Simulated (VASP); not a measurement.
# TeMo2Br6 (Fm-3m) in VASP: single point with PBE

Aim: the single point of TeMo2Br6 with PBE.

All numbers are computed with VASP 6.6.1; they aren't measurements. Logs are shortened: lines on timing, memory, paths and dates and some standing lists are left out, and cuts for length are marked.

## (1) The cell of the first run

Symmetry: Fm-3m, No. 225, cubic system. The conventional cell has a = 10.068 Å, b = 10.068 Å, c = 10.068 Å, α = 90.00°, β = 90.00°, γ = 90.00°. Within 4.7 Å of Mo (site symmetry -43m) lie 12 Br at 3.56 Å and 4 Te at 4.36 Å. Te (site symmetry m-3m) has 6 Br at 2.48 Å within 3.3 Å. Within 3.3 Å of Br (site symmetry 4mm) lie 1 Te at 2.48 Å.

## (2) Single point, PBE

Input file POSCAR:

```
TeMo2Br6
1.0
    0.0000000000      5.0338620000      5.0338620000
    5.0338620000      0.0000000000      5.0338620000
    5.0338620000      5.0338620000      0.0000000000
Mo Te Br
2 1 6
Direct
    0.2500000000      0.2500000000      0.2500000000
    0.7500000000      0.7500000000      0.7500000000
    0.0000000000      0.0000000000      0.0000000000
    0.7532000000      0.2468000000      0.2468000000
    0.2468000000      0.7532000000      0.2468000000
    0.2468000000      0.7532000000      0.7532000000
    0.7532000000      0.2468000000      0.7532000000
    0.2468000000      0.2468000000      0.7532000000
    0.7532000000      0.7532000000      0.2468000000
```

Input file INCAR.step1:

```
  PREC = Accurate
  ENCUT = 520
  EDIFF = 1E-6
  ISMEAR = -1
  SIGMA = 0.1
  LREAL = False
  LASPH = True
  NELM = 60
  ALGO = Normal
  ISIF = 2
  LWAVE = False
  LCHARG = True
  LMAXMIX = 4
  GGA = PE
  NBANDS = 48
```

Input file KPOINTS.step1:

```
regular mesh
0
Gamma
  6 6 6
```

Input file INCAR.step2:

```
  PREC = Accurate
  ENCUT = 520
  EDIFF = 1E-6
  ISMEAR = -5
  SIGMA = 0.1
  LREAL = False
  LASPH = True
  NELM = 60
  ALGO = Normal
  ISIF = 2
  LWAVE = False
  LCHARG = False
  LMAXMIX = 4
  GGA = PE
  LORBIT = 11
  NEDOS = 1001
  ICHARG = 11
```

Input file KPOINTS.step2:

```
regular mesh
0
Gamma
  9 9 9
```

Potentials or basis: VASP PAW PBE potentials, release 64 (Mo_sv, Te, Br).

Command:

```bash
cat potpaw_PBE.64/Mo_sv/POTCAR potpaw_PBE.64/Te/POTCAR potpaw_PBE.64/Br/POTCAR > POTCAR
cp INCAR.step1 INCAR
cp KPOINTS.step1 KPOINTS
mpirun -np 1 vasp_std > vasp.out
cp INCAR.step2 INCAR
cp KPOINTS.step2 KPOINTS
mpirun -np 1 vasp_std > vasp.out
```

OUTCAR:

```text
PREC = Accurate
   ENCUT = 520
   EDIFF = 1E-6
   ISMEAR = -5
   LREAL = False
   LASPH = True
   NELM = 60
   ISIF = 2
   GGA = PE
   LORBIT = 11
   ICHARG = 11

 ion  position               nearest neighbor table
   1  0.250  0.250  0.250-
   2  0.750  0.750  0.750-
   3  0.000  0.000  0.000-   4 2.48   5 2.48   6 2.48   7 2.48   8 2.48   9 2.48
   4  0.753  0.247  0.247-   3 2.48
   5  0.247  0.753  0.247-   3 2.48
   6  0.247  0.753  0.753-   3 2.48
   7  0.753  0.247  0.753-   3 2.48
   8  0.247  0.247  0.753-   3 2.48
   9  0.753  0.753  0.247-   3 2.48

  LATTYP: Found a face centered cubic cell.
 ALAT       =    10.0677240000

  Lattice vectors:

 A1 = (   0.0000000000,   5.0338620000,   5.0338620000)
 A2 = (   5.0338620000,   0.0000000000,   5.0338620000)
 A3 = (   5.0338620000,   5.0338620000,   0.0000000000)

Analysis of symmetry for initial positions (statically):
=====================================================================
 Subroutine PRICEL returns:
 Original cell was already a primitive cell.

 Routine SETGRP: Setting up the symmetry group for a
 face centered cubic supercell.

 Subroutine GETGRP returns: Found 48 space group operations
 (whereof 48 operations were pure point group operations)
 out of a pool of 48 trial point group operations.

The static configuration has the point symmetry O_h .

Analysis of symmetry for dynamics (positions and initial velocities):
=====================================================================
 Subroutine PRICEL returns:
 Original cell was already a primitive cell.

 Routine SETGRP: Setting up the symmetry group for a
 face centered cubic supercell.

 Subroutine GETGRP returns: Found 48 space group operations
 (whereof 48 operations were pure point group operations)
 out of a pool of 48 trial point group operations.

The dynamic configuration has the point symmetry O_h .

 Subroutine INISYM returns: Found 48 space group operations
 (whereof 48 operations are pure point group operations),
 and found     1 'primitive' translations

----------------------------------------------------------------------------------------

                                     Primitive cell

  volume of cell :     255.1138

  direct lattice vectors                    reciprocal lattice vectors
     0.000000000  5.033862000  5.033862000    -0.099327316  0.099327316  0.099327316
     5.033862000  0.000000000  5.033862000     0.099327316 -0.099327316  0.099327316
     5.033862000  5.033862000  0.000000000     0.099327316  0.099327316 -0.099327316

  length of vectors
     7.118955912  7.118955912  7.118955912     0.172039957  0.172039957  0.172039957

  position of ions in fractional coordinates (direct lattice)
     0.250000000  0.250000000  0.250000000
     0.750000000  0.750000000  0.750000000
     0.000000000  0.000000000  0.000000000
     0.753200000  0.246800000  0.246800000
     0.246800000  0.753200000  0.246800000
     0.246800000  0.753200000  0.753200000
     0.753200000  0.246800000  0.753200000
     0.246800000  0.246800000  0.753200000
     0.753200000  0.753200000  0.246800000

  ion indices of the primitive-cell ions
   primitive index   ion index
                 1           1
                 2           2
                 3           3
                 4           4
                 5           5
                 6           6
                 7           7
                 8           8
                 9           9

----------------------------------------------------------------------------------------

 KPOINTS: regular mesh

Automatic generation of k-mesh.
 Grid dimensions read from file:
 generate k-points for:    9    9    9

 Generating k-lattice:

  Cartesian coordinates                     Fractional coordinates (reciprocal lattice)
    -0.011036368  0.011036368  0.011036368     0.111111111  0.000000000  0.000000000
     0.011036368 -0.011036368  0.011036368     0.000000000  0.111111111  0.000000000
     0.011036368  0.011036368 -0.011036368     0.000000000  0.000000000  0.111111111

  Length of vectors
     0.019115551  0.019115551  0.019115551

  Shift w.r.t. Gamma in fractional coordinates (k-lattice)
     0.000000000  0.000000000  0.000000000

 TETIRR: Found    115 inequivalent tetrahedra from     4374

 Subroutine IBZKPT returns following result:
 ===========================================

 Found     35 irreducible k-points:

 Following reciprocal coordinates:
            Coordinates               Weight
  0.000000  0.000000  0.000000      1.000000
  0.111111  0.000000  0.000000      8.000000
  0.222222  0.000000  0.000000      8.000000
  0.333333  0.000000  0.000000      8.000000
  0.444444  0.000000  0.000000      8.000000
  0.111111  0.111111  0.000000      6.000000
[... 16 lines left out ...]
 -0.333333  0.333333  0.000000     12.000000
  0.444444  0.444444  0.000000      6.000000
 [... further k-points ...]
   k-points           NKPTS =     35   k-points in BZ     NKDIM =     35   number of bands    NBANDS=     45
   number of dos      NEDOS =   1001   number of ions     NIONS =      9
   total plane-waves  NPLWV = 157464
   dimension x,y,z NGX =    54 NGY =   54 NGZ =   54
   dimension x,y,z NGXF=   108 NGYF=  108 NGZF=  108
   ions per type =               2   1   6
   NGX,Y,Z   is equivalent  to a cutoff of  12.61, 12.61, 12.61 a.u.
   NGXF,Y,Z  is equivalent  to a cutoff of  25.22, 25.22, 25.22 a.u.
 SYSTEM =  unknown system
   PREC   = accura    normal or accurate (medium, high low for compatibility)
   ISTART =      0    job   : 0-new  1-cont  2-samecut
   ICHARG =     11    charge: 1-file 2-atom 10-const
   ISPIN  =      1    spin polarized calculation?
   LNONCOLLINEAR =      F non collinear calculations
   LSORBIT =      F    spin-orbit coupling
   LASPH  =      T    aspherical Exc in radial PAW
   ENCUT  =  520.0 eV  38.22 Ry    6.18 a.u.  13.24 13.24 13.24*2*pi/ulx,y,z
   NELM   =     60;   NELMIN=  2; NELMDL=  0     # of ELM steps
   EDIFF  = 0.1E-05   stopping-criterion for ELM
   LREAL  =      F    real-space projection
   EDIFFG = 0.1E-04   stopping-criterion for IOM
   NSW    =      0    number of steps for IOM
   IBRION =     -1    ionic relax: 0-MD 1-quasi-New 2-CG
   NFREE  =      0    steps in history (QN), initial steepest desc. (CG)
   ISIF   =      2    stress and relaxation
   ISYM   =      2    0-nonsym 1-usesym 2-fastsym
   POTIM  = 0.5000    time-step for ionic-motion
   TEBEG  =    0.0;   TEEND  =   0.0 temperature during run
   PSTRESS=    0.0 pullay stress
   NELECT =      76.0000    total number of electrons
   NUPDOWN=      -1.0000    fix difference up-down
   EMIN   =  10.00;   EMAX   =-10.00  energy-range for DOS
   EFERMI =   0.00;   METHOD = LEGACY
   ISMEAR =    -5;   SIGMA  =   0.10  broadening in eV -4-tet -1-fermi 0-gaus
   EFERMI_NEDOS =   21; number of points for ismear=-14 and -15
   IALGO  =     38    algorithm
   IMIX   =      4    mixing-type and parameters
     AMIX     =   0.40;   BMIX     =  1.00
     AMIX_MAG =   1.60;   BMIX_MAG =  1.00
  volume/ion in A,a.u.               =      28.35       191.29
  Fermi-wavevector in a.u.,A,eV,Ry     =   1.093372  2.066174 16.265261  1.195463
  Thomas-Fermi vector in A             =   2.229656
   LORBIT       =     11    0 simple, 1 ext, 2 COOP (PROOUT), +10 PAW based schemes
   GGA     = PE    functional components
   LHFCALC =     F    Hartree Fock is set to
   AEXX    =    0.0000 exact exchange contribution
   IVDW    =     0    specifies the selected vdW correction
   LEPSILON=     F    determine dielectric tensor
   LRPA    =     F    only Hartree local field effects (RPA)
 non-spin polarized calculation
 Fermi weights with tetrahedron method with Bloechl corrections
  energy-cutoff  :      520.00
  volume of cell :      255.11
 maximum number of plane-waves:      6889
 NGX is ok and might be reduce to    54

 number of electron      76.0000002 magnetization

 Free energy of the ion-electron system (eV)
  ---------------------------------------------------
  ext. energy  EPLUGINS =         0.00000000
  ---------------------------------------------------
  free energy    TOTEN  =       -21.69312165 eV

  energy without entropy =      -21.69312165  energy(sigma->0) =      -21.69312165

 E-fermi :   4.6648     XC(G=0):  -9.1527

 val. band max:        4.6705851404   @ k =   0.4444   0.2222   0.0000
 cond. band min:       4.6531759190   @ k =   0.3333   0.1111   0.0000
 fundamental gap:     -0.0174092215
 Fermi energy:         4.6648189508

 k-point     1 :       0.0000    0.0000    0.0000
  band No.  band energies     occupation
      1     -56.1985      2.00000
      2     -56.1985      2.00000
      3     -30.3186      2.00000
      4     -30.3186      2.00000
      5     -30.3186      2.00000
      6     -30.3181      2.00000
[... 37 lines left out ...]
     44       4.6628      0.03949
     45       4.6628      0.03133

 k-point     2 :       0.1111    0.0000    0.0000
  band No.  band energies     occupation
      1     -56.1985      2.00000
      2     -56.1985      2.00000
      3     -30.3186      2.00000
      4     -30.3186      2.00000
      5     -30.3186      2.00000
      6     -30.3181      2.00000
[... 1048 lines left out ...]
 k-point    24 :       0.4444    0.4444    0.0000
  band No.  band energies     occupation
      1     -56.1985      2.00000
      2     -56.1985      2.00000
      3     -30.3187      2.00000
      4     -30.3186      2.00000
      5     -30.3186      2.00000
      6     -30.3180      2.00000
[... 37 lines left out ...]
     44       6.0079      0.00000
     45       6.3788      0.00000

 [... further k-points ...]

------------------------ aborting loop because EDIFF is reached ----------------------------------------

  FORCE on cell =-STRESS in cart. coord.  units (eV):
  Direction    XX          YY          ZZ          XY          YZ          ZX
  --------------------------------------------------------------------------------------
  -------------------------------------------------------------------------------------
  Total        7.7665918      7.7665918      7.7665918      0.0000000      0.0000000     -0.0000000
  in kB       48.7761090     48.7761090     48.7761090      0.0000000      0.0000000     -0.0000000
  external PRESSURE =      48.7761090 kB  Pullay stress =       0.0000000 kB

 VOLUME and BASIS-vectors are now :
 -----------------------------------------------------------------------------
  energy-cutoff  :      520.00
  volume of cell :      255.11
      direct lattice vectors                 reciprocal lattice vectors
     0.000000000  5.033862000  5.033862000    -0.099327316  0.099327316  0.099327316
     5.033862000  0.000000000  5.033862000     0.099327316 -0.099327316  0.099327316
     5.033862000  5.033862000  0.000000000     0.099327316  0.099327316 -0.099327316

 POSITION                                       TOTAL-FORCE (eV/Angst)
 -----------------------------------------------------------------------------------
      2.51693      2.51693      2.51693         0.000000      0.000000      0.000000
      7.55079      7.55079      7.55079         0.000000      0.000000      0.000000
      0.00000      0.00000      0.00000        -0.000000      0.000000      0.000000
      2.48471      5.03386      5.03386         2.873809      0.000000      0.000000
      5.03386      2.48471      5.03386        -0.000000      2.873809      0.000000
      7.58301      5.03386      5.03386        -2.873809      0.000000      0.000000
      5.03386      7.58301      5.03386        -0.000000     -2.873809      0.000000
      5.03386      5.03386      2.48471        -0.000000      0.000000      2.873809
      5.03386      5.03386      7.58301        -0.000000      0.000000     -2.873809
 -----------------------------------------------------------------------------------
    total drift:                                0.000000     -0.000000      0.000000

  FREE ENERGIE OF THE ION-ELECTRON SYSTEM (eV)
  ---------------------------------------------------
  free  energy   TOTEN  =       -21.6931216544 eV

  energy  without entropy=      -21.6931216544  energy(sigma->0) =      -21.69312165

 total charge

# of ion       s       p       d       tot
------------------------------------------
    1        2.087   5.971   3.977  12.035
    2        2.087   5.971   3.977  12.035
    3        1.579   1.522   0.250   3.351
    4        1.632   3.195   0.036   4.863
    5        1.632   3.195   0.036   4.863
    6        1.632   3.195   0.036   4.863
    7        1.632   3.195   0.036   4.863
    8        1.632   3.195   0.036   4.863
    9        1.632   3.195   0.036   4.863
--------------------------------------------------
tot         15.546  32.631   8.421  56.598
```

Run time: 5.4 min. Hardware: 1 thread of Intel Xeon 6975P-C (Granite Rapids), shared host; peak memory 0.6 GiB.

What came out:

```yaml
Valence_electrons_inside_the_program's_atomic_spheres: Mo 12.04; Te 3.35; Br 4.86
```

Levels at points of the mesh, in eV from the Fermi level:
| k point | band 34 | band 35 | band 36 | band 37 | band 38 | band 39 | band 40 | band 41 | band 42 | band 43 |
| --- | --- | --- | --- | --- | --- | --- | --- | --- | --- | --- |
| (0.00, 0.00, 0.00) | -0.55 | -0.54 | -0.54 | -0.32 | -0.32 | -0.32 | -0.27 | -0.27 | -0.27 | -0.15 |

Caveat: the highest band is partly filled, so the run has too few bands; spin-orbit coupling is left out, which moves the levels of the heavy elements.
